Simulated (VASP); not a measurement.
Here is a VASP 6.6.1 calculation.

File INCAR:

```
SYSTEM = ScAlN2
  ALGO = Normal
  EDIFF = 1E-6
  ENCUT = 600
  GGA = PE
  GGA_COMPAT = .False.
  ISIF = 2
  ISMEAR = 0
  LASPH = .True.
  LCHARG = .True.
  LELF = .True.
  LREAL = .False.
  LVHAR = .True.
  LWAVE = .False.
  NBANDS = 20
  NELM = 120
  PREC = Accurate
  SIGMA = 0.01
```

The input KPOINTS:

```
k-points
0
Gamma
  6 6 2
  0 0 0
```

Contents of POSCAR:

```
ScAlN2
1.0
    3.2659765999      0.0000000000      0.0000000000
   -1.6329883000      2.8284187037      0.0000000000
    0.0000000000      0.0000000000      5.0790559758
Al Sc N
1 1 2
Direct
    0.3333333333      0.6666666667     -0.0010057902
    0.6666666667      0.3333333333      0.4856997081
    0.3333333333      0.6666666667      0.3620601104
    0.6666666667      0.3333333333      0.9032459717
```

Potentials or basis: VASP PAW PBE potentials, release 64 (Al, Sc_sv, N).

Run with:

```console
$ cat potpaw_PBE.64/Al/POTCAR potpaw_PBE.64/Sc_sv/POTCAR potpaw_PBE.64/N/POTCAR > POTCAR
$ mpirun -np 1 vasp_std > vasp.out
```

(1) What does it give for the largest force?

(2) Predict the band gap on the k mesh.

(3) Predict the pressure.

Answers

(1) 0.382 eV/Å.

(2) 3.25 eV.

(3) 13.1 GPa.

Caveat: the k points lie up to 0.62 Å⁻¹ apart.

The PBE single point behind this (4 atoms in its input) took 10 s of wall time on one MPI rank of Intel Xeon 6975P-C (Granite Rapids). The host was shared with other jobs, which can slow a run.
